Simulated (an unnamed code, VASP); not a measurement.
# GaP in VASP and in the unnamed code

```
Ga P
1.0
     0.00000    2.72525    2.72525
     2.72525    0.00000    2.72525
     2.72525    2.72525    0.00000
Ga P
1 1
Direct
  0.02752 0.97248 0.02752
  0.25000 0.25000 0.25000
```

Alike in both runs: task single point; functional r2SCAN; k mesh 10 × 10 × 10; occupations gaussian, width 0.05 eV; no spin polarisation.

```csv
,VASP,unnamed code
version,VASP 6.6.1,unnamed code
potentials or method,"VASP PAW PBE potentials, release 64 (Ga_d, P), cutoff 520 eV","scalar-relativistic, plane waves, PAW"
valence electrons in the cell,18,18
```

```tsv
	VASP	unnamed code	unnamed code less VASP
gap on the k mesh at the Fermi level (eV)	1.19	1.18	-0.005
pressure (GPa)	0.8	0.9	+0.02
traceless stress, the component that is largest in VASP (GPa)	4.43	4.43	+0.005
rms of the force components (eV/Å)	0.868	0.868	-0.0004
```

VASP's potentials were made for PBE, not for r2SCAN. Atom by atom the forces differ by 0.000 eV/Å (rms over components).

How long it took:

- unnamed code: 27 s of wall time on 1 thread of an Intel Xeon 6975P-C (Granite Rapids), started by `dft run input.yaml --threads 1 --pin off --max-ram 2560MiB --backend cpu --events-out ev --progress --plain --runs-dir out`.

Each time is that of a single run on a host shared with other jobs, which can slow it. A time includes anything else that the run computed. The unnamed code was a development build. These times show the scale of the cost.
